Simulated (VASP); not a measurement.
# K3Cu3Au2 (R-3m) in VASP: single point with PBE

Aim: the single point of K3Cu3Au2 with PBE.

All numbers are computed with VASP 6.6.1; they aren't measurements. Logs are shortened: lines on timing, memory, paths and dates and some standing lists are left out, and cuts for length are marked.

## 1. The cell of the first run

It takes space group R-3m (No. 166, trigonal). Conventional cell: a = 5.690 Å, b = 5.690 Å, c = 19.824 Å, α = 90.00°, β = 90.00°, γ = 120.00°. Within 3.0 Å of Au (site symmetry 3m) lie 3 Cu at 2.24 Å. Within 3.0 Å of Cu (site symmetry 2/m) lie 2 Au at 2.24 Å and 4 Cu at 2.84 Å. K (site symmetry -3m) has 6 K at 3.60 Å and 6 Cu at 3.69 Å and 8 Au at 3.74 to 4.83 Å within 4.9 Å. K (site symmetry 3m) has 4 Au at 3.25 to 3.30 Å and 6 Cu at 3.38 Å and 7 K at 3.60 to 4.41 Å within 4.5 Å.

## 2. Single point, PBE

INCAR reads:

```
ALGO = Normal
EDIFF = 1E-6
ENCUT = 520
GGA = PE
ISIF = 2
ISMEAR = -1
LASPH = True
LCHARG = True
LELF = True
LREAL = False
LVHAR = True
LWAVE = False
NBANDS = 51
NELM = 60
PREC = Accurate
SIGMA = 0.1
```

KPOINTS reads:

```
k-points
0
Gamma
  7 7 7
```

POSCAR reads:

```
K3Cu3Au2
1.0
    2.8448090000      4.9273480000      0.0000000000
   -2.8448090000      4.9273480000      0.0000000000
    0.0000000000     -3.2848990000      6.6080430000
Au Cu K
2 3 3
Direct
    0.7434000000      0.7434000000      0.2302000000
    0.2566000000      0.2566000000      0.7698000000
    0.5000000000      0.5000000000      0.0000000000
    0.0000000000      0.5000000000      0.0000000000
    0.5000000000      0.0000000000      0.0000000000
    0.5000000000      0.5000000000      0.5000000000
    0.0925000000      0.0925000000      0.2775000000
    0.9075000000      0.9075000000      0.7225000000
```

Potentials or basis: VASP PAW PBE potentials, release 64 (Au, Cu, K_sv).

Launch:

```console
cat potpaw_PBE.64/Au/POTCAR potpaw_PBE.64/Cu/POTCAR potpaw_PBE.64/K_sv/POTCAR > POTCAR
mpirun -np 1 vasp_std > vasp.out
```

OUTCAR:

```text
EDIFF = 1E-6
   ENCUT = 520
   GGA = PE
   ISIF = 2
   ISMEAR = -1
   LASPH = True
   LREAL = False
   NELM = 60
   PREC = Accurate

 ion  position               nearest neighbor table
   1  0.743  0.743  0.230-   3 2.24   4 2.24   5 2.24   8 3.25   7 3.30   7 3.30   7 3.30
   2  0.257  0.257  0.770-   3 2.24   4 2.24   5 2.24   7 3.25   8 3.30   8 3.30   8 3.30
   3  0.500  0.500  0.000-   2 2.24   1 2.24
   4  0.000  0.500  0.000-   2 2.24   1 2.24
   5  0.500  0.000  0.000-   2 2.24   1 2.24
   6  0.500  0.500  0.500-   7 3.60   8 3.60   7 3.60   7 3.60   8 3.60   8 3.60
   7  0.093  0.093  0.278-   2 3.25   1 3.30   1 3.30   1 3.30   6 3.60   6 3.60   6 3.60   8 3.67

   8  0.907  0.907  0.722-   1 3.25   2 3.30   2 3.30   2 3.30   6 3.60   6 3.60   6 3.60   7 3.67

  LATTYP: Found a trigonal (rhomboedric) cell.
 ALAT       =     7.3794857039
 COS(alpha) =     0.7027758931

  Lattice vectors:

 A1 = (   2.8448090000,   1.6424490000,   6.6080430000)
 A2 = (  -2.8448090000,   1.6424490000,   6.6080430000)
 A3 = (   0.0000000000,  -3.2848990000,   6.6080430000)

Analysis of symmetry for initial positions (statically):
=====================================================================
 Subroutine PRICEL returns:
 Original cell was already a primitive cell.

 Routine SETGRP: Setting up the symmetry group for a
 trigonal (rhombohedral) supercell.

 Subroutine GETGRP returns: Found 12 space group operations
 (whereof 12 operations were pure point group operations)
 out of a pool of 12 trial point group operations.

The static configuration has the point symmetry D_3d.

Analysis of symmetry for dynamics (positions and initial velocities):
=====================================================================
 Subroutine PRICEL returns:
 Original cell was already a primitive cell.

 Routine SETGRP: Setting up the symmetry group for a
 trigonal (rhombohedral) supercell.

 Subroutine GETGRP returns: Found 12 space group operations
 (whereof 12 operations were pure point group operations)
 out of a pool of 12 trial point group operations.

The dynamic configuration has the point symmetry D_3d.

 Subroutine INISYM returns: Found 12 space group operations
 (whereof 12 operations are pure point group operations),
 and found     1 'primitive' translations

----------------------------------------------------------------------------------------

                                     Primitive cell

  volume of cell :     185.2547

  direct lattice vectors                    reciprocal lattice vectors
     2.844809000  4.927348000  0.000000000     0.175758724  0.101474465  0.050443583
    -2.844809000  4.927348000  0.000000000    -0.175758724  0.101474465  0.050443583
     0.000000000 -3.284899000  6.608043000     0.000000000  0.000000000  0.151330734

  length of vectors
     5.689613041  5.689613041  7.379484652     0.209123770  0.209123770  0.151330734

  position of ions in fractional coordinates (direct lattice)
     0.743400000  0.743400000  0.230200000
     0.256600000  0.256600000  0.769800000
     0.500000000  0.500000000  0.000000000
     0.000000000  0.500000000  0.000000000
     0.500000000  0.000000000  0.000000000
     0.500000000  0.500000000  0.500000000
     0.092500000  0.092500000  0.277500000
     0.907500000  0.907500000  0.722500000

  ion indices of the primitive-cell ions
   primitive index   ion index
                 1           1
                 2           2
                 3           3
                 4           4
                 5           5
                 6           6
                 7           7
                 8           8

----------------------------------------------------------------------------------------

 KPOINTS: k-points

Automatic generation of k-mesh.
 Grid dimensions read from file:
 generate k-points for:    7    7    7

 Generating k-lattice:

  Cartesian coordinates                     Fractional coordinates (reciprocal lattice)
     0.025108389  0.014496352  0.007206226     0.142857143  0.000000000  0.000000000
    -0.025108389  0.014496352  0.007206226     0.000000000  0.142857143  0.000000000
     0.000000000  0.000000000  0.021618676     0.000000000  0.000000000  0.142857143

  Length of vectors
     0.029874824  0.029874824  0.021618676

  Shift w.r.t. Gamma in fractional coordinates (k-lattice)
     0.000000000  0.000000000  0.000000000

 Subroutine IBZKPT returns following result:
 ===========================================

 Found     44 irreducible k-points:

 Following reciprocal coordinates:
            Coordinates               Weight
  0.000000  0.000000  0.000000      1.000000
  0.142857  0.000000  0.000000      6.000000
  0.285714  0.000000  0.000000      6.000000
  0.428571  0.000000  0.000000      6.000000
  0.142857  0.142857  0.000000      6.000000
  0.285714  0.142857  0.000000     12.000000
[... 16 lines left out ...]
  0.142857  0.142857  0.142857      6.000000
  0.285714  0.142857  0.142857     12.000000
 [... further k-points ...]
   k-points           NKPTS =     44   k-points in BZ     NKDIM =     44   number of bands    NBANDS=     51
   number of dos      NEDOS =    301   number of ions     NIONS =      8
   total plane-waves  NPLWV =  98784
   dimension x,y,z NGX =    42 NGY =   42 NGZ =   56
   dimension x,y,z NGXF=    84 NGYF=   84 NGZF=  112
   ions per type =               2   3   3
   NGX,Y,Z   is equivalent  to a cutoff of  12.27, 12.27, 12.62 a.u.
   NGXF,Y,Z  is equivalent  to a cutoff of  24.54, 24.54, 25.23 a.u.
 SYSTEM =  unknown system
   PREC   = accura    normal or accurate (medium, high low for compatibility)
   ISTART =      0    job   : 0-new  1-cont  2-samecut
   ICHARG =      2    charge: 1-file 2-atom 10-const
   ISPIN  =      1    spin polarized calculation?
   LNONCOLLINEAR =      F non collinear calculations
   LSORBIT =      F    spin-orbit coupling
   LASPH  =      T    aspherical Exc in radial PAW
   ENCUT  =  520.0 eV  38.22 Ry    6.18 a.u.  10.58 10.58 13.72*2*pi/ulx,y,z
   NELM   =     60;   NELMIN=  2; NELMDL= -5     # of ELM steps
   EDIFF  = 0.1E-05   stopping-criterion for ELM
   LREAL  =      F    real-space projection
   EDIFFG = 0.1E-04   stopping-criterion for IOM
   NSW    =      0    number of steps for IOM
   IBRION =     -1    ionic relax: 0-MD 1-quasi-New 2-CG
   NFREE  =      0    steps in history (QN), initial steepest desc. (CG)
   ISIF   =      2    stress and relaxation
   ISYM   =      2    0-nonsym 1-usesym 2-fastsym
   POTIM  = 0.5000    time-step for ionic-motion
   TEBEG  =    0.0;   TEEND  =   0.0 temperature during run
   PSTRESS=    0.0 pullay stress
   NELECT =      82.0000    total number of electrons
   NUPDOWN=      -1.0000    fix difference up-down
   EMIN   =  10.00;   EMAX   =-10.00  energy-range for DOS
   EFERMI =   0.00;   METHOD = LEGACY
   ISMEAR =    -1;   SIGMA  =   0.10  broadening in eV -4-tet -1-fermi 0-gaus
   EFERMI_NEDOS =   21; number of points for ismear=-14 and -15
   IALGO  =     38    algorithm
   IMIX   =      4    mixing-type and parameters
     AMIX     =   0.40;   BMIX     =  1.00
     AMIX_MAG =   1.60;   BMIX_MAG =  1.00
  volume/ion in A,a.u.               =      23.16       156.27
  Fermi-wavevector in a.u.,A,eV,Ry     =   1.247641  2.357700 21.178946  1.556609
  Thomas-Fermi vector in A             =   2.381764
   LORBIT       =      0    0 simple, 1 ext, 2 COOP (PROOUT), +10 PAW based schemes
   GGA     = PE    functional components
   LHFCALC =     F    Hartree Fock is set to
   AEXX    =    0.0000 exact exchange contribution
   IVDW    =     0    specifies the selected vdW correction
   LEPSILON=     F    determine dielectric tensor
   LRPA    =     F    only Hartree local field effects (RPA)
 non-spin polarized calculation
  energy-cutoff  :      520.00
  volume of cell :      185.25
 maximum number of plane-waves:      5015
   NGX = 21   NGY = 21   NGZ = 27

 number of electron      81.9999988 magnetization

 Free energy of the ion-electron system (eV)
  ---------------------------------------------------
  ext. energy  EPLUGINS =         0.00000000
  ---------------------------------------------------
  free energy    TOTEN  =       -17.74647635 eV

  energy without entropy =      -17.62796599  energy(sigma->0) =      -17.68722117

 E-fermi :   3.5870     XC(G=0):  -9.4506

 val. band max:        3.5736463167   @ k =  -0.4286   0.1429  -0.0000
 cond. band min:       3.5886259212   @ k =   0.2857   0.0000   0.2857
 fundamental gap:      0.0149796045
 Fermi energy:         3.5870131731

 k-point     1 :       0.0000    0.0000    0.0000
  band No.  band energies     occupation
      1     -27.5246      2.00000
      2     -26.9804      2.00000
      3     -26.9620      2.00000
      4     -11.1124      2.00000
      5     -11.1124      2.00000
      6     -10.9874      2.00000
[... 43 lines left out ...]
     50       8.1133      0.00000
     51       8.1441      0.00000

 k-point     2 :       0.1429    0.0000    0.0000
  band No.  band energies     occupation
      1     -27.5241      2.00000
      2     -26.9805      2.00000
      3     -26.9622      2.00000
      4     -11.1167      2.00000
      5     -11.1151      2.00000
      6     -10.9938      2.00000
[... 43 lines left out ...]
     50       8.3240      0.00000
     51       8.7776      0.00000

 k-point     3 :       0.2857    0.0000    0.0000
  band No.  band energies     occupation
      1     -27.5230      2.00000
      2     -26.9809      2.00000
      3     -26.9627      2.00000
      4     -11.1261      2.00000
      5     -11.1229      2.00000
      6     -11.0056      2.00000
[... 43 lines left out ...]
     50       8.3226      0.00000
     51       9.2289      0.00000
[... 1027 lines left out ...]
 k-point    23 :       0.1429    0.1429    0.1429
  band No.  band energies     occupation
      1     -27.5241      2.00000
      2     -26.9794      2.00000
      3     -26.9633      2.00000
      4     -11.1172      2.00000
      5     -11.1130      2.00000
      6     -10.9954      2.00000
[... 43 lines left out ...]
     50       7.9242      0.00000
     51       9.1664      0.00000

 k-point    24 :       0.2857    0.1429    0.1429
  band No.  band energies     occupation
      1     -27.5233      2.00000
      2     -26.9794      2.00000
      3     -26.9640      2.00000
      4     -11.1252      2.00000
      5     -11.1171      2.00000
      6     -11.0051      2.00000
[... 43 lines left out ...]
     50       8.0376      0.00000
     51       9.2718      0.00000

 [... further k-points ...]
[... 5 lines left out ...]
  --------------------------------------------------------------------------------------
  -------------------------------------------------------------------------------------
  Total       13.1211809     13.1211504     22.6722753      0.0000000     -0.0000011     -0.0000000
  in kB      113.4786863    113.4784226    196.0814384      0.0000000     -0.0000099     -0.0000000
  external PRESSURE =     141.0128491 kB  Pullay stress =       0.0000000 kB

 VOLUME and BASIS-vectors are now :
 -----------------------------------------------------------------------------
  energy-cutoff  :      520.00
  volume of cell :      185.25
      direct lattice vectors                 reciprocal lattice vectors
     2.844809000  4.927348000  0.000000000     0.175758724  0.101474465  0.050443583
    -2.844809000  4.927348000  0.000000000    -0.175758724  0.101474465  0.050443583
     0.000000000 -3.284899000  6.608043000     0.000000000  0.000000000  0.151330734

 POSITION                                       TOTAL-FORCE (eV/Angst)
 -----------------------------------------------------------------------------------
      0.00000      6.56980      1.52117        -0.000000     -0.000000      6.053162
      0.00000     -0.00000      5.08687        -0.000000      0.000000     -6.053162
      0.00000      4.92735      0.00000        -0.000000     -0.000000      0.000000
     -1.42240      2.46367      0.00000         0.000000      0.000000      0.000000
      1.42240      2.46367      0.00000        -0.000000      0.000000      0.000000
      0.00000      3.28490      3.30402        -0.000000      0.000000      0.000000
      0.00000     -0.00000      1.83373        -0.000000      0.000000     -0.180576
      0.00000      6.56980      4.77431        -0.000000     -0.000000      0.180576
 -----------------------------------------------------------------------------------
    total drift:                                0.000000      0.000000     -0.000000

  FREE ENERGIE OF THE ION-ELECTRON SYSTEM (eV)
  ---------------------------------------------------
  free  energy   TOTEN  =       -17.7464763452 eV

  energy  without entropy=      -17.6279659944  energy(sigma->0) =      -17.68722117
```

It took 8.5 min on 1 thread of AMD EPYC 7R13 (Zen 3), shared host; peak memory 0.5 GiB.

What came out:

* Free energy: -17.7465 eV
* Pressure: 14.1 GPa
* Largest force: 6.053 eV/Å
* Band gap on the k mesh: zero (bands 41 and 42 overlap by 1.31 eV)

Forces on the atoms (eV/Å):
```
Au   0.000  0.000  6.053
Au   0.000  0.000 -6.053
Cu   0.000  0.000  0.000
Cu   0.000  0.000  0.000
Cu   0.000  0.000  0.000
K    0.000  0.000  0.000
K    0.000  0.000 -0.181
K    0.000  0.000  0.181
```

Caveat: the stress differs along the axes, from 11 to 20 GPa; spin-orbit coupling is left out, which moves the levels of the heavy elements; forces of over 1 eV/Å act on the atoms, so gaps and moduli don't describe the material at rest.
